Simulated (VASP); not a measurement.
# TiAsS3 (P4mm) in VASP: single point with PBE

Aim: the single point of TiAsS3 with PBE.

Program: VASP 6.6.1. These are calculated values, not measurements. Logs are shortened: lines on timing, memory, paths and dates and some standing lists are left out, and cuts for length are marked.

## (1) The cell of the first run

The structure is tetragonal, space group P4mm (No. 99). The conventional cell has a = 3.763 Å, b = 3.763 Å, c = 7.522 Å, α = 90.00°, β = 90.00°, γ = 90.00°. Ti (site symmetry 4mm) has 5 S at 2.38 to 2.41 Å within 3.1 Å. Within 3.5 Å of As (site symmetry 4mm) lie 4 S at 2.69 Å and 4 Ti at 3.35 Å. S (site symmetry 4mm) has 1 Ti at 2.41 Å and 4 As at 2.69 Å within 3.2 Å. S (site symmetry 2mm) has 2 Ti at 2.38 Å and 4 S at 2.66 Å within 3.1 Å.

The cell was generated, and may not be a known phase.

## (2) Single point, PBE, collinear spin

Input file INCAR:

```
PREC = Accurate
ENCUT = 500
EDIFF = 1E-6
ISMEAR = 0
SIGMA = 0.15
LREAL = F
LASPH = T
NELM = 200
ALGO = Normal
ISIF = 2
LWAVE = F
LCHARG = F
ISPIN = 2
MAGMOM = 1 0 0 0 0
LORBIT = 11
LMAXMIX = 4
GGA = PE
NBANDS = 30
GGA_COMPAT = F
```

Input file KPOINTS:

```
Automatic mesh
0
Gamma
  3 3 2
```

Input file POSCAR:

```
TiAsS3
1.0
    3.7634019431      0.0000000000      0.0000000000
    0.0000000000      3.7634019431      0.0000000000
    0.0000000000      0.0000000000      7.5222936987
Ti As S
1 1 3
Direct
    0.5000000000      0.5000000000      0.7126472148
    0.0000000000      0.0000000000     -0.0168798495
    0.5000000000      0.5000000000      0.0324909020
    0.0000000000      0.5000000000      0.5198208664
    0.5000000000      0.0000000000      0.5198208664
```

Potentials or basis: VASP PAW PBE potentials, release 64 (Ti_sv, As, S).

Command:

```console
$ cat potpaw_PBE.64/Ti_sv/POTCAR potpaw_PBE.64/As/POTCAR potpaw_PBE.64/S/POTCAR > POTCAR
$ mpirun -np 1 vasp_std > vasp.out
```

OUTCAR:

```text
PREC = Accurate
   ENCUT = 500
   EDIFF = 1E-6
   ISMEAR = 0
   LREAL = F
   LASPH = T
   NELM = 200
   ISIF = 2
   ISPIN = 2
   LORBIT = 11
   GGA = PE

 ion  position               nearest neighbor table
   1  0.500  0.500  0.713-   4 2.38   5 2.38   5 2.38   4 2.38   3 2.41
   2  0.000  0.000  0.983-   3 2.69   3 2.69   3 2.69   3 2.69
   3  0.500  0.500  0.032-   1 2.41   2 2.69   2 2.69   2 2.69   2 2.69
   4  0.000  0.500  0.520-   1 2.38   1 2.38   5 2.66   5 2.66   5 2.66   5 2.66
   5  0.500  0.000  0.520-   1 2.38   1 2.38   4 2.66   4 2.66   4 2.66   4 2.66

  LATTYP: Found a simple tetragonal cell.
 ALAT       =     3.7634019431
 C/A-ratio  =     1.9988015664

  Lattice vectors:

 A1 = (   3.7634019431,   0.0000000000,   0.0000000000)
 A2 = (   0.0000000000,   3.7634019431,   0.0000000000)
 A3 = (   0.0000000000,   0.0000000000,   7.5222936987)

Analysis of symmetry for initial positions (statically):
=====================================================================
 Subroutine PRICEL returns:
 Original cell was already a primitive cell.

 Routine SETGRP: Setting up the symmetry group for a
 simple tetragonal supercell.

 Subroutine GETGRP returns: Found  8 space group operations
 (whereof  8 operations were pure point group operations)
 out of a pool of 16 trial point group operations.

The static configuration has the point symmetry C_4v.

Analysis of symmetry for dynamics (positions and initial velocities):
=====================================================================
 Subroutine PRICEL returns:
 Original cell was already a primitive cell.

 Routine SETGRP: Setting up the symmetry group for a
 simple tetragonal supercell.

 Subroutine GETGRP returns: Found  8 space group operations
 (whereof  8 operations were pure point group operations)
 out of a pool of 16 trial point group operations.

The dynamic configuration has the point symmetry C_4v.

Analysis of structural, dynamic, and magnetic symmetry:
=====================================================================
 Subroutine PRICEL returns:
 Original cell was already a primitive cell.

 Routine SETGRP: Setting up the symmetry group for a
 simple tetragonal supercell.

 Subroutine GETGRP returns: Found  8 space group operations
 (whereof  8 operations were pure point group operations)
 out of a pool of 16 trial point group operations.

The overall configuration has the point symmetry C_4v.

 Subroutine INISYM returns: Found  8 space group operations
 (whereof  8 operations are pure point group operations),
 and found     1 'primitive' translations

----------------------------------------------------------------------------------------

                                     Primitive cell

  volume of cell :     106.5397

  direct lattice vectors                    reciprocal lattice vectors
     3.763401943  0.000000000  0.000000000     0.265717033  0.000000000  0.000000000
     0.000000000  3.763401943  0.000000000     0.000000000  0.265717033  0.000000000
     0.000000000  0.000000000  7.522293699     0.000000000  0.000000000  0.132938176

  length of vectors
     3.763401943  3.763401943  7.522293699     0.265717033  0.265717033  0.132938176

  position of ions in fractional coordinates (direct lattice)
     0.500000000  0.500000000  0.712647215
     0.000000000  0.000000000  0.983120150
     0.500000000  0.500000000  0.032490902
     0.000000000  0.500000000  0.519820866
     0.500000000  0.000000000  0.519820866

  ion indices of the primitive-cell ions
   primitive index   ion index
                 1           1
                 2           2
                 3           3
                 4           4
                 5           5

----------------------------------------------------------------------------------------

 KPOINTS: Automatic mesh

Automatic generation of k-mesh.
 Grid dimensions read from file:
 generate k-points for:    3    3    2

 Generating k-lattice:

  Cartesian coordinates                     Fractional coordinates (reciprocal lattice)
     0.088572344  0.000000000  0.000000000     0.333333333  0.000000000  0.000000000
     0.000000000  0.088572344  0.000000000     0.000000000  0.333333333  0.000000000
     0.000000000  0.000000000  0.066469088     0.000000000  0.000000000  0.500000000

  Length of vectors
     0.088572344  0.088572344  0.066469088

  Shift w.r.t. Gamma in fractional coordinates (k-lattice)
     0.000000000  0.000000000  0.000000000

 Subroutine IBZKPT returns following result:
 ===========================================

 Found      6 irreducible k-points:

 Following reciprocal coordinates:
            Coordinates               Weight
  0.000000  0.000000  0.000000      1.000000
  0.333333  0.000000  0.000000      4.000000
  0.333333  0.333333  0.000000      4.000000
  0.000000  0.000000  0.500000      1.000000
  0.333333  0.000000  0.500000      4.000000
  0.333333  0.333333  0.500000      4.000000
   k-points           NKPTS =      6   k-points in BZ     NKDIM =      6   number of bands    NBANDS=     30
   number of dos      NEDOS =    301   number of ions     NIONS =      5
   total plane-waves  NPLWV =  43904
   dimension x,y,z NGX =    28 NGY =   28 NGZ =   56
   dimension x,y,z NGXF=    56 NGYF=   56 NGZF=  112
   ions per type =               1   1   3
   NGX,Y,Z   is equivalent  to a cutoff of  12.37, 12.37, 12.38 a.u.
   NGXF,Y,Z  is equivalent  to a cutoff of  24.74, 24.74, 24.75 a.u.
 SYSTEM =  unknown system
   PREC   = accura    normal or accurate (medium, high low for compatibility)
   ISTART =      0    job   : 0-new  1-cont  2-samecut
   ICHARG =      2    charge: 1-file 2-atom 10-const
   ISPIN  =      2    spin polarized calculation?
   LNONCOLLINEAR =      F non collinear calculations
   LSORBIT =      F    spin-orbit coupling
   LASPH  =      T    aspherical Exc in radial PAW
   ENCUT  =  500.0 eV  36.75 Ry    6.06 a.u.   6.86  6.86 13.71*2*pi/ulx,y,z
   NELM   =    200;   NELMIN=  2; NELMDL= -5     # of ELM steps
   EDIFF  = 0.1E-05   stopping-criterion for ELM
   LREAL  =      F    real-space projection
   EDIFFG = 0.1E-04   stopping-criterion for IOM
   NSW    =      0    number of steps for IOM
   IBRION =     -1    ionic relax: 0-MD 1-quasi-New 2-CG
   NFREE  =      0    steps in history (QN), initial steepest desc. (CG)
   ISIF   =      2    stress and relaxation
   ISYM   =      2    0-nonsym 1-usesym 2-fastsym
   POTIM  = 0.5000    time-step for ionic-motion
   TEBEG  =    0.0;   TEEND  =   0.0 temperature during run
   PSTRESS=    0.0 pullay stress
   NELECT =      35.0000    total number of electrons
   NUPDOWN=      -1.0000    fix difference up-down
   EMIN   =  10.00;   EMAX   =-10.00  energy-range for DOS
   EFERMI =   0.00;   METHOD = LEGACY
   ISMEAR =     0;   SIGMA  =   0.15  broadening in eV -4-tet -1-fermi 0-gaus
   EFERMI_NEDOS =   21; number of points for ismear=-14 and -15
   IALGO  =     38    algorithm
   IMIX   =      4    mixing-type and parameters
     AMIX     =   0.40;   BMIX     =  1.00
     AMIX_MAG =   1.60;   BMIX_MAG =  1.00
  volume/ion in A,a.u.               =      21.31       143.79
  Fermi-wavevector in a.u.,A,eV,Ry     =   1.129606  2.134646 17.361168  1.276010
  Thomas-Fermi vector in A             =   2.266300
   LORBIT       =     11    0 simple, 1 ext, 2 COOP (PROOUT), +10 PAW based schemes
   GGA     = PE    functional components
   LHFCALC =     F    Hartree Fock is set to
   AEXX    =    0.0000 exact exchange contribution
   IVDW    =     0    specifies the selected vdW correction
   LEPSILON=     F    determine dielectric tensor
   LRPA    =     F    only Hartree local field effects (RPA)
 spin polarized calculation
 Gauss-broadening in eV      SIGMA  =   0.15
  energy-cutoff  :      500.00
  volume of cell :      106.54
 maximum number of plane-waves:      2720
 NGX is ok and might be reduce to    28

 number of electron      34.9999997 magnetization      -0.0138730

 number of electron      34.9999997 magnetization       0.0391037

 Free energy of the ion-electron system (eV)
  ---------------------------------------------------
  ext. energy  EPLUGINS =         0.00000000
  ---------------------------------------------------
  free energy    TOTEN  =       -26.54406750 eV

  energy without entropy =      -26.49465153  energy(sigma->0) =      -26.51935952

 E-fermi :   5.1114     XC(G=0):  -9.5380

 val. band max:        4.5807984723   @ k =   0.0000   0.0000   0.0000
 cond. band min:       5.1737369427   @ k =   0.3333   0.0000   0.5000
 fundamental gap:      0.5929384704
 Fermi energy:         5.1114381806

 spin component 1

 k-point     1 :       0.0000    0.0000    0.0000
  band No.  band energies     occupation
      1     -52.4853      1.00000
      2     -28.7814      1.00000
      3     -28.7551      1.00000
      4     -28.7551      1.00000
      5     -10.1935      1.00000
      6      -9.7132      1.00000
[... 159 lines left out ...]
      6      -8.4507      1.00000
[... 21 lines left out ...]
     28      11.5869      0.00000
     29      11.6679      0.00000
 Fermi energy:         5.1114381806

 spin component 2

 k-point     1 :       0.0000    0.0000    0.0000
  band No.  band energies     occupation
      1     -52.4798      1.00000
      2     -28.7757      1.00000
      3     -28.7497      1.00000
      4     -28.7497      1.00000
      5     -10.1890      1.00000
      6      -9.7052      1.00000
[... 159 lines left out ...]
      6      -8.4472      1.00000
[... 21 lines left out ...]
     28      11.5911      0.00000
     29      11.6751      0.00000
 [bands above 29 left out]

------------------------ aborting loop because EDIFF is reached ----------------------------------------

  FORCE on cell =-STRESS in cart. coord.  units (eV):
  Direction    XX          YY          ZZ          XY          YZ          ZX
  --------------------------------------------------------------------------------------
  -------------------------------------------------------------------------------------
  Total        0.0093569      0.0093569      0.2141164      0.0000000      0.0000000      0.0000000
  in kB        0.1407123      0.1407123      3.2199493      0.0000000      0.0000000      0.0000000
  external PRESSURE =       1.1671246 kB  Pullay stress =       0.0000000 kB

 VOLUME and BASIS-vectors are now :
 -----------------------------------------------------------------------------
  energy-cutoff  :      500.00
  volume of cell :      106.54
      direct lattice vectors                 reciprocal lattice vectors
     3.763401943  0.000000000  0.000000000     0.265717033  0.000000000  0.000000000
     0.000000000  3.763401943  0.000000000     0.000000000  0.265717033  0.000000000
     0.000000000  0.000000000  7.522293699     0.000000000  0.000000000  0.132938176

 POSITION                                       TOTAL-FORCE (eV/Angst)
 -----------------------------------------------------------------------------------
      1.88170      1.88170      5.36074         0.000000     -0.000000     -0.019890
      0.00000      0.00000      7.39532        -0.000000      0.000000     -0.004632
      1.88170      1.88170      0.24441         0.000000      0.000000      0.022738
      0.00000      1.88170      3.91025         0.000000      0.000000      0.000892
      1.88170      0.00000      3.91025         0.000000      0.000000      0.000892
 -----------------------------------------------------------------------------------
    total drift:                                0.000000      0.000000     -0.000159

  FREE ENERGIE OF THE ION-ELECTRON SYSTEM (eV)
  ---------------------------------------------------
  free  energy   TOTEN  =       -26.5440675046 eV

  energy  without entropy=      -26.4946515256  energy(sigma->0) =      -26.51935952

 total charge

# of ion       s       p       d       tot
------------------------------------------
    1        2.181   6.143   1.955  10.279
    2        1.341   1.191   0.035   2.567
    3        1.385   2.237   0.000   3.622
    4        1.399   2.253   0.000   3.652
    5        1.399   2.253   0.000   3.652
--------------------------------------------------
tot          7.706  14.077   1.990  23.773

 magnetization (x)

# of ion       s       p       d       tot
------------------------------------------
    1        0.000   0.000   0.005   0.005
    2        0.001   0.012   0.000   0.013
    3        0.001   0.002   0.000   0.003
    4       -0.000   0.000   0.000   0.000
    5       -0.000   0.000   0.000   0.000
--------------------------------------------------
tot          0.001   0.016   0.006   0.022
```

It took 26 s on 1 thread of Intel Xeon 8481C, shared host; peak memory 0.24 GiB.

What came out:

```
Free energy                                           : -26.5441 eV
Pressure                                              : 0.1 GPa
Largest force                                         : 0.023 eV/Å
Net moment                                            : 0.04 μB per cell
Valence electrons inside the program's atomic spheres : Ti 10.28; As 2.57; S 3.62, 3.65 (each value once)
```

Forces in eV/Å, atoms in the order of the input:
```
Ti   0.000  0.000 -0.020
As   0.000  0.000 -0.005
S    0.000  0.000  0.023
S    0.000  0.000  0.001
S    0.000  0.000  0.001
```

Levels at points of the mesh, in eV from the Fermi level:
Spin up:
```csv
k point,band 14,band 15,band 16,band 17,band 18,band 19,band 20,band 21
"(0.00, 0.00, 0.00)",-3.99,-2.32,-0.54,0.44,0.44,0.63,1.56,2.67
"(0.00, 0.00, 0.50)",-4.46,-2.34,-0.74,0.41,0.41,0.63,1.58,2.88
```
Spin down:
| k point | band 15 | band 16 | band 17 | band 18 | band 19 | band 20 |
| --- | --- | --- | --- | --- | --- | --- |
| (0.00, 0.00, 0.00) | -2.32 | -0.53 | 0.44 | 0.44 | 0.64 | 1.57 |
| (0.00, 0.00, 0.50) | -2.33 | -0.73 | 0.41 | 0.41 | 0.64 | 1.58 |

Caveat: the k points lie up to 0.56 Å⁻¹ apart; this functional lacks dispersion, which binds layers or chains, so the pressure and a relaxed spacing across them are unreliable.
